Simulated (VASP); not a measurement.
# Ga2SiS (Imm2) in VASP: further runs, part 2 of 2

VASP 6.6.1. The steps go on from the part before.

## 4. Single point, PBE

This run uses another cell than the first one, of 22.93 Å³/atom.

File INCAR:

```
SYSTEM = Ga2SiS
  PREC = Accurate
  ENCUT = 500
  EDIFF = 1E-6
  ISMEAR = 0
  SIGMA = 0.15
  LREAL = .FALSE.
  LASPH = .TRUE.
  NELM = 120
  ALGO = Normal
  ISIF = 2
  LWAVE = .FALSE.
  LCHARG = .FALSE.
  GGA = PE
  NBANDS = 26
  GGA_COMPAT = .FALSE.
```

File KPOINTS:

```
regular mesh
0
G
  4 4 4
  0 0 0
```

File POSCAR:

```
Ga2SiS
1.0
   -2.1233470534      2.3752393001      4.5474305050
    2.1233470534     -2.3752393001      4.5474305050
    2.1233470534      2.3752393001     -4.5474305050
Ga Si S
2 1 1
Direct
    0.2310509262      0.7310509262      0.5000000000
    0.5091077690      0.0091077690      0.5000000000
    0.6439898617      0.6439898617      0.0000000000
    0.9754921730      0.4754921730      0.5000000000
```

Potentials or basis: VASP PAW PBE potentials, release 64 (Ga_d, Si, S).

Started as:

```console
> cat potpaw_PBE.64/Ga_d/POTCAR potpaw_PBE.64/Si/POTCAR potpaw_PBE.64/S/POTCAR > POTCAR
> mpirun -np 1 vasp_std > vasp.out
```

OUTCAR:

```text
SYSTEM = Ga2SiS
   PREC = Accurate
   ENCUT = 500
   EDIFF = 1E-6
   ISMEAR = 0
   LREAL = .FALSE.
   LASPH = .TRUE.
   NELM = 120
   ISIF = 2
   GGA = PE

 ion  position               nearest neighbor table
   1  0.231  0.731  0.500-   4 2.32   3 2.50   3 2.50   2 2.53
   2  0.509  0.009  0.500-   3 2.45   3 2.45   1 2.53
   3  0.644  0.644  0.000-   2 2.45   2 2.45   1 2.50   1 2.50   4 2.83   4 2.83
   4  0.975  0.475  0.500-   1 2.32   3 2.83   3 2.83

  LATTYP: Found a body centered orthorhombic cell.
 ALAT       =     4.2466941068
 B/A-ratio  =     1.1186298049
 C/A-ratio  =     2.1416331813

  Lattice vectors:

 A1 = (  -2.1233470534,   2.3752393001,   4.5474305050)
 A2 = (   2.1233470534,  -2.3752393001,   4.5474305050)
 A3 = (   2.1233470534,   2.3752393001,  -4.5474305050)

Analysis of symmetry for initial positions (statically):
=====================================================================
 Subroutine PRICEL returns:
 Original cell was already a primitive cell.

 Routine SETGRP: Setting up the symmetry group for a
 body centered orthorhombic supercell.

 Subroutine GETGRP returns: Found  4 space group operations
 (whereof  4 operations were pure point group operations)
 out of a pool of  8 trial point group operations.

The static configuration has the point symmetry C_2v.

Analysis of symmetry for dynamics (positions and initial velocities):
=====================================================================
 Subroutine PRICEL returns:
 Original cell was already a primitive cell.

 Routine SETGRP: Setting up the symmetry group for a
 body centered orthorhombic supercell.

 Subroutine GETGRP returns: Found  4 space group operations
 (whereof  4 operations were pure point group operations)
 out of a pool of  8 trial point group operations.
[... 112 lines left out ...]
   EFERMI =   0.00;   METHOD = LEGACY
   ISMEAR =     0;   SIGMA  =   0.15  broadening in eV -4-tet -1-fermi 0-gaus
   EFERMI_NEDOS =   21; number of points for ismear=-14 and -15
   IALGO  =     38    algorithm
   IMIX   =      4    mixing-type and parameters
     AMIX     =   0.40;   BMIX     =  1.00
     AMIX_MAG =   1.60;   BMIX_MAG =  1.00
  volume/ion in A,a.u.               =      22.93       154.77
  Fermi-wavevector in a.u.,A,eV,Ry     =   1.198554  2.264938 19.545193  1.436531
  Thomas-Fermi vector in A             =   2.334440
   LORBIT       =      0    0 simple, 1 ext, 2 COOP (PROOUT), +10 PAW based schemes
   GGA     = PE    functional components
   LHFCALC =     F    Hartree Fock is set to
   AEXX    =    0.0000 exact exchange contribution
   IVDW    =     0    specifies the selected vdW correction
   LEPSILON=     F    determine dielectric tensor
   LRPA    =     F    only Hartree local field effects (RPA)
 non-spin polarized calculation
 Gauss-broadening in eV      SIGMA  =   0.15
  energy-cutoff  :      500.00
  volume of cell :       91.74
 maximum number of plane-waves:      2348
   NGX = 21   NGY = 21   NGZ = 21

 number of electron      36.0000002 magnetization

 Free energy of the ion-electron system (eV)
  ---------------------------------------------------
  ext. energy  EPLUGINS =         0.00000000
  ---------------------------------------------------
  free energy    TOTEN  =       -14.24967844 eV

  energy without entropy =      -14.23958902  energy(sigma->0) =      -14.24463373

 E-fermi :   4.0316     XC(G=0):  -9.3433

 val. band max:        4.0289702396   @ k =  -0.2500  -0.2500   0.2500
 cond. band min:       4.1264062884   @ k =   0.2500   0.2500   0.2500
 fundamental gap:      0.0974360488
 Fermi energy:         4.0315730789

 k-point     1 :       0.0000    0.0000    0.0000
  band No.  band energies     occupation
      1     -11.2799      2.00000
      2     -11.1014      2.00000
      3     -11.0977      2.00000
      4     -11.0617      2.00000
      5     -11.0505      2.00000
      6     -11.0249      2.00000
[... 511 lines left out ...]
     25       9.8225      0.00000
     26      10.4254      0.00000

------------------------ aborting loop because EDIFF is reached ----------------------------------------

  FORCE on cell =-STRESS in cart. coord.  units (eV):
  Direction    XX          YY          ZZ          XY          YZ          ZX
  --------------------------------------------------------------------------------------
  -------------------------------------------------------------------------------------
  Total       -0.0445803     -0.0306699      0.0417238      0.0000000      0.0000000      0.0000000
  in kB       -0.7785731     -0.5356343      0.7286849      0.0000000      0.0000000      0.0000000
  external PRESSURE =      -0.1951742 kB  Pullay stress =       0.0000000 kB

 VOLUME and BASIS-vectors are now :
 -----------------------------------------------------------------------------
  energy-cutoff  :      500.00
  volume of cell :       91.74
      direct lattice vectors                 reciprocal lattice vectors
    -2.123347053  2.375239300  4.547430505     0.000000000  0.210505106  0.109952203
     2.123347053 -2.375239300  4.547430505     0.235477285  0.000000000  0.109952203
     2.123347053  2.375239300 -4.547430505     0.235477285  0.210505106  0.000000000

 POSITION                                       TOTAL-FORCE (eV/Angst)
 -----------------------------------------------------------------------------------
      2.12335     -0.00000      2.10138        -0.000000      0.000000      0.029797
      0.00000      2.37524      0.08283        -0.000000     -0.000000      0.022341
      0.00000      0.00000      5.85700         0.000000     -0.000000     -0.052242
      0.00000      2.37524      4.32454        -0.000000      0.000000      0.000105
 -----------------------------------------------------------------------------------
    total drift:                               -0.000000      0.000000     -0.001064

  FREE ENERGIE OF THE ION-ELECTRON SYSTEM (eV)
  ---------------------------------------------------
  free  energy   TOTEN  =       -14.2496784412 eV

  energy  without entropy=      -14.2395890248  energy(sigma->0) =      -14.24463373
```

OSZICAR:

```text
N       E                     dE             d eps       ncg     rms          rms(c)
DAV:   1     0.240289838809E+03    0.24029E+03   -0.16788E+04   944   0.191E+03
DAV:   2     0.156354489706E+02   -0.22465E+03   -0.21593E+03  1040   0.425E+02
DAV:   3    -0.135957458020E+02   -0.29231E+02   -0.28714E+02  1152   0.122E+02
DAV:   4    -0.146656173717E+02   -0.10699E+01   -0.10652E+01  1090   0.242E+01
DAV:   5    -0.146961391482E+02   -0.30522E-01   -0.30497E-01  1320   0.386E+00    0.668E+00
DAV:   6    -0.142980304386E+02    0.39811E+00   -0.77474E-01  1300   0.120E+01    0.428E+00
DAV:   7    -0.142529251132E+02    0.45105E-01   -0.22585E-01  1076   0.352E+00    0.143E+00
DAV:   8    -0.142492010482E+02    0.37241E-02   -0.38338E-02  1204   0.171E+00    0.459E-01
DAV:   9    -0.142493328996E+02   -0.13185E-03   -0.56164E-03  1058   0.642E-01    0.133E-01
DAV:  10    -0.142495292118E+02   -0.19631E-03   -0.95518E-04  1108   0.379E-01    0.808E-02
DAV:  11    -0.142496586225E+02   -0.12941E-03   -0.21615E-04  1036   0.253E-01    0.383E-02
DAV:  12    -0.142496734820E+02   -0.14860E-04   -0.37167E-05  1080   0.132E-01    0.179E-02
DAV:  13    -0.142496781343E+02   -0.46523E-05   -0.15329E-05  1056   0.326E-02    0.461E-03
DAV:  14    -0.142496784412E+02   -0.30690E-06   -0.11017E-06   776   0.186E-02
   1 F= -.14249678E+02 E0= -.14244634E+02  d E =-.100894E-01
```

Run time: 29 s. Hardware: 1 thread of Intel Xeon 8481C, shared host; peak memory 0.25 GiB.

Results:

| Property | Result |
| --- | --- |
| Free energy | -14.2497 eV |
| Pressure | 0.0 GPa |
| Largest force | 0.052 eV/Å |
| Band gap on the k mesh | zero (bands 18 and 19 overlap by 1.11 eV) |

Forces on the atoms (eV/Å):
```
Ga   0.000  0.000  0.030
Ga   0.000  0.000  0.022
Si   0.000  0.000 -0.052
S    0.000  0.000  0.000
```

Caveat: the k points lie up to 0.41 Å⁻¹ apart, too coarse for converged energies and pressures of a metal.

## 5. Overview

| cell | gap on the mesh (eV) | pressure (GPa) | largest force (eV/Å) |
| --- | --- | --- | --- |
| a = 4.994 Å, angles 139.5, 97.7, 96.1°, 4 atoms, atomic positions A | none | 0.1 | 0.03 |
| a = 5.066 Å, angles 86.5, 130.2, 114.5°, 4 atoms, atomic positions B | none | 0.0 | 0.09 |
| a = 5.552 Å, angles 135.0, 129.3, 70.0°, 4 atoms, atomic positions C | none | 0.0 | 0.05 |

Alike in all rows: task single point; level PBE; potentials or basis VASP PAW PBE potentials, release 64 (Ga_d, Si, S); no spin polarisation; k mesh 4 × 4 × 4; cutoff (eV) 500; smearing gaussian 0.15 eV.

Caveats: all runs use coarse meshes.

Total energies depend on the potentials used, so only differences within one code and one set of settings carry meaning.

The gap in the log of VASP goes by the Fermi energy; the results here count the filled bands.